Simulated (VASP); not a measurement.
# Co (Im-3m) in VASP: single point with PBEsol

Aim: the single point of Co with PBEsol.

Everything below comes from runs of VASP 6.6.1. Logs are shortened: lines on timing, memory, paths and dates and some standing lists are left out, and cuts for length are marked.

### Step 1. The cell of the first run

Symmetry: Im-3m, No. 229, cubic system. The conventional cell has a = 2.766 Å, b = 2.766 Å, c = 2.766 Å, α = 90.00°, β = 90.00°, γ = 90.00°. Within 3.2 Å of Co (site symmetry m-3m) lie 14 Co at 2.40 to 2.77 Å.

This isn't the form of Co at room conditions, which is hcp.

### Step 2. Single point, PBEsol, collinear spin, ferromagnetic start

INCAR

```
SYSTEM = Co
ALGO     = Normal         ! electronic algorithm
EDIFF    = 1E-6           ! SCF threshold, eV
ENCUT    = 600            ! plane-wave cutoff, eV
GGA      = PS             ! functional
GGA_COMPAT= .False.      
ISIF     = 2              ! what is computed and relaxed
ISMEAR   = 0              ! smearing method
ISPIN    = 2              ! spin polarisation
LASPH    = .True.         ! aspherical terms in the spheres
LCHARG   = .False.        ! write CHGCAR
LMAXMIX  = 4              ! l up to which the mixer works
LORBIT   = 11             ! projections on sites
LREAL    = .False.        ! projectors in reciprocal space
LWAVE    = .False.        ! write WAVECAR
MAGMOM   = 2.04           ! initial moments
NBANDS   = 18             ! bands
NELM     = 200            ! most SCF steps
PREC     = Accurate       ! precision mode
SIGMA    = 0.1            ! smearing width, eV
```

KPOINTS

```
k-points
0
Gamma
  22 22 22
  0 0 0
```

POSCAR

```
Co
1.0
   -1.3831620774      1.3831620774      1.3831620774
    1.3831620774     -1.3831620774      1.3831620774
    1.3831620774      1.3831620774     -1.3831620774
Co
1
Direct
    0.0000000000      0.0000000000      0.0000000000
```

Potentials or basis: VASP PAW PBE potentials, release 64 (Co_sv).

Command:

```console
> cat potpaw_PBE.64/Co_sv/POTCAR > POTCAR
> mpirun -np 1 vasp_std > vasp.out
```

OUTCAR:

```text
SYSTEM = Co
   EDIFF = 1E-6
   ENCUT = 600
   GGA = PS
   ISIF = 2
   ISMEAR = 0
   ISPIN = 2
   LASPH = .True.
   LORBIT = 11
   LREAL = .False.
   NELM = 200
   PREC = Accurate

 ion  position               nearest neighbor table
   1  0.000  0.000  0.000-

  LATTYP: Found a body centered cubic cell.
 ALAT       =     2.7663241548

  Lattice vectors:

 A1 = (  -1.3831620774,   1.3831620774,   1.3831620774)
 A2 = (   1.3831620774,  -1.3831620774,   1.3831620774)
 A3 = (   1.3831620774,   1.3831620774,  -1.3831620774)

Analysis of symmetry for initial positions (statically):
=====================================================================
 Subroutine PRICEL returns:
 Original cell was already a primitive cell.

 Routine SETGRP: Setting up the symmetry group for a
 body centered cubic supercell.

 Subroutine GETGRP returns: Found 48 space group operations
 (whereof 48 operations were pure point group operations)
 out of a pool of 48 trial point group operations.

The static configuration has the point symmetry O_h .

Analysis of symmetry for dynamics (positions and initial velocities):
=====================================================================
 Subroutine PRICEL returns:
 Original cell was already a primitive cell.

 Routine SETGRP: Setting up the symmetry group for a
 body centered cubic supercell.

 Subroutine GETGRP returns: Found 48 space group operations
 (whereof 48 operations were pure point group operations)
 out of a pool of 48 trial point group operations.

The dynamic configuration has the point symmetry O_h .

Analysis of structural, dynamic, and magnetic symmetry:
=====================================================================
 Subroutine PRICEL returns:
 Original cell was already a primitive cell.

 Routine SETGRP: Setting up the symmetry group for a
 body centered cubic supercell.

 Subroutine GETGRP returns: Found 48 space group operations
 (whereof 48 operations were pure point group operations)
 out of a pool of 48 trial point group operations.

The overall configuration has the point symmetry O_h .

 Subroutine INISYM returns: Found 48 space group operations
 (whereof 48 operations are pure point group operations),
 and found     1 'primitive' translations

----------------------------------------------------------------------------------------
[... 100 lines left out ...]
   TEBEG  =    0.0;   TEEND  =   0.0 temperature during run
   PSTRESS=    0.0 pullay stress
   NELECT =      17.0000    total number of electrons
   NUPDOWN=      -1.0000    fix difference up-down
   EMIN   =  10.00;   EMAX   =-10.00  energy-range for DOS
   EFERMI =   0.00;   METHOD = LEGACY
   ISMEAR =     0;   SIGMA  =   0.10  broadening in eV -4-tet -1-fermi 0-gaus
   EFERMI_NEDOS =   21; number of points for ismear=-14 and -15
   IALGO  =     38    algorithm
   IMIX   =      4    mixing-type and parameters
     AMIX     =   0.40;   BMIX     =  1.00
     AMIX_MAG =   1.60;   BMIX_MAG =  1.00
  volume/ion in A,a.u.               =      10.58        71.43
  Fermi-wavevector in a.u.,A,eV,Ry     =   1.917188  3.622960 50.009715  3.675610
  Thomas-Fermi vector in A             =   2.952475
   LORBIT       =     11    0 simple, 1 ext, 2 COOP (PROOUT), +10 PAW based schemes
   GGA     = PS    functional components
   LHFCALC =     F    Hartree Fock is set to
   AEXX    =    0.0000 exact exchange contribution
   IVDW    =     0    specifies the selected vdW correction
   LEPSILON=     F    determine dielectric tensor
   LRPA    =     F    only Hartree local field effects (RPA)
 spin polarized calculation
 Gauss-broadening in eV      SIGMA  =   0.10
  energy-cutoff  :      600.00
  volume of cell :       10.58
 maximum number of plane-waves:       370
   NGX =  9   NGY =  9   NGZ =  9

 number of electron      16.9999988 magnetization       1.7131405

 Free energy of the ion-electron system (eV)
  ---------------------------------------------------
  ext. energy  EPLUGINS =         0.00000000
  ---------------------------------------------------
  free energy    TOTEN  =        -7.70599505 eV

  energy without entropy =       -7.69881841  energy(sigma->0) =       -7.70240673

 E-fermi :  12.5887     XC(G=0): -14.2599

 val. band max:       12.5861224590   @ k =   0.3636   0.0455   0.0455
 cond. band min:      12.5897496064   @ k =   0.2727   0.0000   0.0000
 fundamental gap:      0.0036271474
 Fermi energy:        12.5886645800

 spin component 1

 k-point     1 :       0.0000    0.0000    0.0000
  band No.  band energies     occupation
      1     -83.6220      1.00000
      2     -46.7937      1.00000
      3     -46.7937      1.00000
      4     -46.7937      1.00000
      5       3.0159      1.00000
      6       9.4776      1.00000
[... 493 lines left out ...]
     17      47.3755      0.00000
     18      47.7239      0.00000

 [... further k-points ...]

 spin component 2

 k-point     1 :       0.0000    0.0000    0.0000
  band No.  band energies     occupation
      1     -81.4927      1.00000
      2     -44.7055      1.00000
      3     -44.7055      1.00000
      4     -44.7055      1.00000
      5       3.1285      1.00000
      6      11.0340      1.00000
[... 493 lines left out ...]
     17      47.7841      0.00000
     18      47.9399      0.00000

 [... further k-points ...]

------------------------ aborting loop because EDIFF is reached ----------------------------------------

  FORCE on cell =-STRESS in cart. coord.  units (eV):
  Direction    XX          YY          ZZ          XY          YZ          ZX
  --------------------------------------------------------------------------------------
  -------------------------------------------------------------------------------------
  Total       -0.2509408     -0.2509408     -0.2509408      0.0000000     -0.0000000      0.0000000
  in kB      -37.9841695    -37.9841695    -37.9841695      0.0000000     -0.0000000      0.0000000
  external PRESSURE =     -37.9841695 kB  Pullay stress =       0.0000000 kB

 VOLUME and BASIS-vectors are now :
 -----------------------------------------------------------------------------
  energy-cutoff  :      600.00
  volume of cell :       10.58
      direct lattice vectors                 reciprocal lattice vectors
    -1.383162077  1.383162077  1.383162077     0.000000000  0.361490535  0.361490535
     1.383162077 -1.383162077  1.383162077     0.361490535  0.000000000  0.361490535
     1.383162077  1.383162077 -1.383162077     0.361490535  0.361490535  0.000000000

 POSITION                                       TOTAL-FORCE (eV/Angst)
 -----------------------------------------------------------------------------------
      0.00000      0.00000      0.00000        -0.000000      0.000000      0.000000
 -----------------------------------------------------------------------------------
    total drift:                                0.000000     -0.000000      0.000000

  FREE ENERGIE OF THE ION-ELECTRON SYSTEM (eV)
  ---------------------------------------------------
  free  energy   TOTEN  =        -7.7059950507 eV

  energy  without entropy=       -7.6988184085  energy(sigma->0) =       -7.70240673

 total charge

# of ion       s       p       d       tot
------------------------------------------
    1        2.253   6.129   6.682  15.063

 magnetization (x)

# of ion       s       p       d       tot
------------------------------------------
    1        0.001  -0.010   1.766   1.756
```

Run time: 57 s. Hardware: 1 thread of Intel Xeon 6975P-C (Granite Rapids), shared host; peak memory 0.21 GiB.

What came out:

* Free energy: -7.7060 eV
* Pressure: -3.8 GPa
* Net moment: 1.71 μB per cell
* Site moments: Co +1.76 μB
* Valence electrons inside the program's atomic spheres: Co 15.06

Caveat: the cell stands under tension; the PAW data sets were made with another functional, which shifts forces and pressure a little.
